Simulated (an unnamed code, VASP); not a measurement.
Given: the input of a run of the unnamed code on GaSb.

input.yaml

```yaml
crystal:
  lattice:
    - [0.0, 3.059, 3.059]
    - [3.059, 0.0, 3.059]
    - [3.059, 3.059, 0.0]
  atoms:
    - { symbol: Sb, position: [0.749499, 0.741686, 0.75242] }
    - { symbol: Ga, position: [-0.002869, 0.009986, 0.001218] }
kpoints:
  mp_grid: { grid: [8, 8, 8] }
scf:
  occupations: { method: fermi_dirac, width: 0.05 }
hamiltonian:
  xc: pbe
  pseudopotentials: { kind: all_electron, lapw: { basis_error: 0.001 } }
output:
  forces: true
  stress: true
  eigenvalues: true
  populations: true
```

Potentials or basis: all-electron LAPW, scalar-relativistic.

Run with:

```bash
$ dft run input.yaml --threads 1 --pin off --max-ram 3072MiB --backend cpu --events-out ev --progress --plain --runs-dir out
```

Question: Translate it to VASP 6.6.1. Potentials there: VASP PAW PBE potentials, release 64 (Sb, Ga_d).

Answer: As run (the cutoff follows the program's own potentials):

INCAR

```
PREC     = Accurate       # precision mode
ENCUT    = 520            # plane-wave cutoff, eV
EDIFF    = 1E-6           # SCF threshold, eV
ISMEAR   = -1             # smearing method
SIGMA    = 0.05           # smearing width, eV
LREAL    = False          # projectors in reciprocal space
LASPH    = True           # aspherical terms in the spheres
NELM     = 60             # most SCF steps
ALGO     = Normal         # electronic algorithm
ISIF     = 2              # what is computed and relaxed
LWAVE    = False          # write WAVECAR
LCHARG   = False          # write CHGCAR
GGA      = PE             # functional
NBANDS   = 16             # bands
```

KPOINTS

```
Automatic mesh
0
Gamma
  8 8 8
```

The input POSCAR:

```
GaSb
1.0
    0.0000000000      3.0590000000      3.0590000000
    3.0590000000      0.0000000000      3.0590000000
    3.0590000000      3.0590000000      0.0000000000
Sb Ga
1 1
Direct
    0.7494990000      0.7416860000      0.7524200000
   -0.0028690000      0.0099860000      0.0012180000
```

Potentials or basis: VASP PAW PBE potentials, release 64 (Sb, Ga_d).

Command:

```bash
$ cat potpaw_PBE.64/Sb/POTCAR potpaw_PBE.64/Ga_d/POTCAR > POTCAR
$ mpirun -np 1 vasp_std > vasp.out
```

Both were run:

|  | VASP | unnamed code | unnamed code less VASP |
| --- | --- | --- | --- |
| gap on the k mesh at the Fermi level (eV) | 0.16 | 0.15 | -0.004 |
| least direct gap on the mesh (eV) | 0.16 | 0.15 | -0.004 |
| pressure (GPa) | 2.5 | 2.5 | -0.07 |
| traceless stress, the component that is largest in VASP (GPa) | -1.16 | -1.14 | +0.014 |
| rms of the force components (eV/Å) | 0.356 | 0.352 | -0.0039 |

Atom by atom the forces differ by 0.004 eV/Å (rms over components). The unnamed code ran all-electron here, and VASP with PAW potentials.

Spin-orbit coupling is off throughout.

Cost of the runs:

- unnamed code: 145 s of wall time on 1 thread of an Arm Neoverse V2, started by `dft run input.yaml --threads 1 --pin off --max-ram 3072MiB --backend cpu --events-out ev --progress --plain --runs-dir out`.

Each run was timed once on a host shared with other jobs, which can slow it. A run may also have computed things that aren't shown. The unnamed code was a development build. These times show the scale of the cost.
